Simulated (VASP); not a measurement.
# GaAs2 (P6/mmm) in VASP: further runs

Runs on GaAs2. Level: PBE. Tasks: single point, relaxation of cell and atoms.

Everything below comes from runs of VASP 6.6.1. Logs are shortened: lines on timing, memory, paths and dates and some standing lists are left out, and cuts for length are marked.

## 1. The cell of the first run

Symmetry: P6/mmm, No. 191, hexagonal system. The conventional cell has a = 4.905 Å, b = 4.905 Å, c = 2.851 Å, α = 90.00°, β = 90.00°, γ = 120.00°. Within 3.8 Å of Ga (site symmetry 6/mmm) lie 2 Ga at 2.85 Å and 12 As at 3.17 Å. As (site symmetry -6m2) has 5 As at 2.83 to 2.85 Å and 6 Ga at 3.17 Å within 3.7 Å.

## 2. Single point, PBE

Input file INCAR:

```
SYSTEM = GaAs2
PREC     = Accurate       ! precision mode
ENCUT    = 520            ! plane-wave cutoff, eV
EDIFF    = 1E-6           ! SCF threshold, eV
ISMEAR   = 0              ! smearing method
SIGMA    = 0.1            ! smearing width, eV
LREAL    = .FALSE.        ! projectors in reciprocal space
LASPH    = .TRUE.         ! aspherical terms in the spheres
NELM     = 100            ! most SCF steps
ALGO     = Normal         ! electronic algorithm
ISIF     = 2              ! what is computed and relaxed
LWAVE    = .FALSE.        ! write WAVECAR
LCHARG   = .TRUE.         ! write CHGCAR
GGA      = PE             ! functional
LELF     = .TRUE.         ! ELF
LVHAR    = .TRUE.       
NBANDS   = 18             ! bands
```

Input file KPOINTS:

```
regular mesh
0
G
  12 12 14
  0 0 0
```

Input file POSCAR:

```
GaAs2
1.0
    4.9051557014      0.0000000000      0.0000000000
   -2.4525778507      4.2479894469      0.0000000000
    0.0000000000      0.0000000000      2.8511162963
Ga As
1 2
Direct
    0.0000000000      0.0000000000      0.0000000000
    0.6666666667      0.3333333333      0.5000000000
    0.3333333333      0.6666666667      0.5000000000
```

Potentials or basis: VASP PAW PBE potentials, release 64 (Ga_d, As).

Launch:

```console
cat potpaw_PBE.64/Ga_d/POTCAR potpaw_PBE.64/As/POTCAR > POTCAR
mpirun -np 1 vasp_std > vasp.out
```

OUTCAR:

```text
SYSTEM = GaAs2
   PREC = Accurate
   ENCUT = 520
   EDIFF = 1E-6
   ISMEAR = 0
   LREAL = .FALSE.
   LASPH = .TRUE.
   NELM = 100
   ISIF = 2
   GGA = PE

 ion  position               nearest neighbor table
   1  0.000  0.000  0.000-
   2  0.667  0.333  0.500-   3 2.83   3 2.83   3 2.83
   3  0.333  0.667  0.500-   2 2.83   2 2.83   2 2.83

  LATTYP: Found a hexagonal cell.
 ALAT       =     4.9051557014
 C/A-ratio  =     0.5812488879

  Lattice vectors:

 A1 = (   4.9051557014,   0.0000000000,   0.0000000000)
 A2 = (  -2.4525778507,   4.2479894469,   0.0000000000)
 A3 = (   0.0000000000,   0.0000000000,   2.8511162963)

Analysis of symmetry for initial positions (statically):
=====================================================================
 Subroutine PRICEL returns:
 Original cell was already a primitive cell.

 Routine SETGRP: Setting up the symmetry group for a
 hexagonal supercell.

 Subroutine GETGRP returns: Found 24 space group operations
 (whereof 24 operations were pure point group operations)
 out of a pool of 24 trial point group operations.

The static configuration has the point symmetry D_6h.

Analysis of symmetry for dynamics (positions and initial velocities):
=====================================================================
 Subroutine PRICEL returns:
 Original cell was already a primitive cell.

 Routine SETGRP: Setting up the symmetry group for a
 hexagonal supercell.

 Subroutine GETGRP returns: Found 24 space group operations
 (whereof 24 operations were pure point group operations)
 out of a pool of 24 trial point group operations.

The dynamic configuration has the point symmetry D_6h.

 Subroutine INISYM returns: Found 24 space group operations
 (whereof 24 operations are pure point group operations),
 and found     1 'primitive' translations

----------------------------------------------------------------------------------------

                                     Primitive cell

  volume of cell :      59.4089

  direct lattice vectors                    reciprocal lattice vectors
     4.905155701  0.000000000  0.000000000     0.203867127  0.117702741  0.000000000
    -2.452577851  4.247989447  0.000000000     0.000000000  0.235405481  0.000000000
     0.000000000  0.000000000  2.851116296     0.000000000  0.000000000  0.350739814

  length of vectors
     4.905155701  4.905155701  2.851116296     0.235405481  0.235405481  0.350739814

[... 76 lines left out ...]
   ISPIN  =      1    spin polarized calculation?
   LNONCOLLINEAR =      F non collinear calculations
   LSORBIT =      F    spin-orbit coupling
   LASPH  =      T    aspherical Exc in radial PAW
   ENCUT  =  520.0 eV  38.22 Ry    6.18 a.u.   9.12  9.12  5.30*2*pi/ulx,y,z
   NELM   =    100;   NELMIN=  2; NELMDL= -5     # of ELM steps
   EDIFF  = 0.1E-05   stopping-criterion for ELM
   LREAL  =      F    real-space projection
   EDIFFG = 0.1E-04   stopping-criterion for IOM
   NSW    =      0    number of steps for IOM
   IBRION =     -1    ionic relax: 0-MD 1-quasi-New 2-CG
   NFREE  =      0    steps in history (QN), initial steepest desc. (CG)
   ISIF   =      2    stress and relaxation
   ISYM   =      2    0-nonsym 1-usesym 2-fastsym
   POTIM  = 0.5000    time-step for ionic-motion
   TEBEG  =    0.0;   TEEND  =   0.0 temperature during run
   PSTRESS=    0.0 pullay stress
   NELECT =      23.0000    total number of electrons
   NUPDOWN=      -1.0000    fix difference up-down
   EMIN   =  10.00;   EMAX   =-10.00  energy-range for DOS
   EFERMI =   0.00;   METHOD = LEGACY
   ISMEAR =     0;   SIGMA  =   0.10  broadening in eV -4-tet -1-fermi 0-gaus
   EFERMI_NEDOS =   21; number of points for ismear=-14 and -15
   IALGO  =     38    algorithm
   IMIX   =      4    mixing-type and parameters
     AMIX     =   0.40;   BMIX     =  1.00
     AMIX_MAG =   1.60;   BMIX_MAG =  1.00
  volume/ion in A,a.u.               =      19.80       133.64
  Fermi-wavevector in a.u.,A,eV,Ry     =   1.193165  2.254754 19.369825  1.423642
  Thomas-Fermi vector in A             =   2.329186
   LORBIT       =      0    0 simple, 1 ext, 2 COOP (PROOUT), +10 PAW based schemes
   GGA     = PE    functional components
   LHFCALC =     F    Hartree Fock is set to
   AEXX    =    0.0000 exact exchange contribution
   IVDW    =     0    specifies the selected vdW correction
   LEPSILON=     F    determine dielectric tensor
   LRPA    =     F    only Hartree local field effects (RPA)
 non-spin polarized calculation
 Gauss-broadening in eV      SIGMA  =   0.10
  energy-cutoff  :      520.00
  volume of cell :       59.41
 maximum number of plane-waves:      1628
   NGX = 19   NGY = 19   NGZ = 11

 number of electron      23.0000002 magnetization

 Free energy of the ion-electron system (eV)
  ---------------------------------------------------
  ext. energy  EPLUGINS =         0.00000000
  ---------------------------------------------------
  free energy    TOTEN  =       -11.65947719 eV

  energy without entropy =      -11.65273830  energy(sigma->0) =      -11.65610775

 E-fermi :   5.7802     XC(G=0): -10.6288

 val. band max:        5.7798265968   @ k =   0.5000   0.0000   0.0714
 cond. band min:       5.7940774993   @ k =   0.2500   0.1667   0.5000
 fundamental gap:      0.0142509026
 Fermi energy:         5.7802281613

 k-point     1 :       0.0000    0.0000    0.0000
  band No.  band energies     occupation
      1      -9.2001      2.00000
      2      -9.0520      2.00000
      3      -9.0520      2.00000
      4      -8.9601      2.00000
      5      -8.9601      2.00000
      6      -8.3021      2.00000
[... 481 lines left out ...]
      5      -8.9674      2.00000
      6      -7.4936      2.00000
[... 10 lines left out ...]
     17      14.5314      0.00000
     18      15.4636      0.00000

 [... further k-points ...]
[... 5 lines left out ...]
  --------------------------------------------------------------------------------------
  -------------------------------------------------------------------------------------
  Total        0.0265325      0.0265325      0.0314541      0.0000000      0.0000000      0.0000000
  in kB        0.7155473      0.7155473      0.8482738      0.0000000      0.0000000      0.0000000
  external PRESSURE =       0.7597895 kB  Pullay stress =       0.0000000 kB

 VOLUME and BASIS-vectors are now :
 -----------------------------------------------------------------------------
  energy-cutoff  :      520.00
  volume of cell :       59.41
      direct lattice vectors                 reciprocal lattice vectors
     4.905155701  0.000000000  0.000000000     0.203867127  0.117702741  0.000000000
    -2.452577851  4.247989447  0.000000000     0.000000000  0.235405481  0.000000000
     0.000000000  0.000000000  2.851116296     0.000000000  0.000000000  0.350739814

 POSITION                                       TOTAL-FORCE (eV/Angst)
 -----------------------------------------------------------------------------------
      0.00000      0.00000      0.00000         0.000000      0.000000      0.000000
      2.45258      1.41600      1.42556         0.000000      0.000000      0.000000
     -0.00000      2.83199      1.42556        -0.000000      0.000000     -0.000000
 -----------------------------------------------------------------------------------
    total drift:                               -0.000000     -0.000000     -0.000000

  FREE ENERGIE OF THE ION-ELECTRON SYSTEM (eV)
  ---------------------------------------------------
  free  energy   TOTEN  =       -11.6594771943 eV

  energy  without entropy=      -11.6527383044  energy(sigma->0) =      -11.65610775
```

It took 3.8 min on 1 thread of AMD EPYC 9R45, shared host; peak memory 0.27 GiB.

Results:

```
Free energy : -11.6595 eV
Pressure    : 0.1 GPa
```

## 3. Relaxation of cell and atoms, PBE

Input file INCAR:

```
  ALGO = Normal
  EDIFF = 1E-7
  EDIFFG = -0.01
  ENCUT = 600
  GGA = PE
  IBRION = 2
  ISIF = 3
  ISMEAR = 0
  LASPH = T
  LCHARG = F
  LREAL = F
  LWAVE = F
  NELM = 100
  NSW = 80
  PREC = Accurate
  SIGMA = 0.1
```

Input file KPOINTS:

```
k-points
0
Gamma
  12 12 14
```

POSCAR is that of step 2.

Potentials or basis: VASP PAW PBE potentials, release 64 (Ga_d, As).

Launch:

```console
cat potpaw_PBE.64/Ga_d/POTCAR potpaw_PBE.64/As/POTCAR > POTCAR
mpirun -np 1 vasp_std > vasp.out
```

Run time: 6.1 min. Hardware: 1 thread of AMD EPYC 9R45, shared host; peak memory 0.3 GiB.

It converged, with:

* Free energy: -11.6594 eV
* Relaxed volume: 19.83 Å³/atom
* Relaxed cell: a = 4.908 Å, b = 4.908 Å, c = 2.853 Å, α = 90.00°, β = 90.00°, γ = 120.00°
* Space group after relaxing (to 0.05 Å): P6/mmm (No. 191)
* Energy gained by relaxing: 0.0 meV/atom
* Ionic steps: 2
* Pressure after relaxing: 0.0 GPa

Final structure:
```cif
data_structure
_symmetry_space_group_name_H-M 'P 1'
_symmetry_Int_Tables_number 1
_cell_length_a 4.9076
_cell_length_b 4.9076
_cell_length_c 2.8527
_cell_angle_alpha 90.000
_cell_angle_beta 90.000
_cell_angle_gamma 120.000
_cell_volume 59.50
loop_
_atom_site_label
_atom_site_type_symbol
_atom_site_fract_x
_atom_site_fract_y
_atom_site_fract_z
_atom_site_occupancy
Ga1 Ga 0.00000 0.00000 0.00000 1
As1 As 0.66667 0.33333 0.50000 1
As2 As 0.33333 0.66667 0.50000 1
```

Levels at points of the mesh, in eV from the Fermi level:
| k point | band 10 | band 11 | band 12 | band 13 | band 14 | band 15 |
| --- | --- | --- | --- | --- | --- | --- |
| (0.00, 0.00, 0.00) | -4.33 | -2.75 | -2.75 | 3.12 | 6.25 | 7.46 |
| (0.50, 0.00, 0.00) | -0.05 | 0.10 | 1.65 | 3.22 | 4.15 | 4.27 |
| (0.00, 0.00, 0.50) | -2.16 | -2.16 | -0.33 | -0.21 | 1.08 | 1.08 |
| (0.50, 0.00, 0.50) | -3.12 | -2.92 | -2.23 | 1.30 | 2.71 | 2.80 |
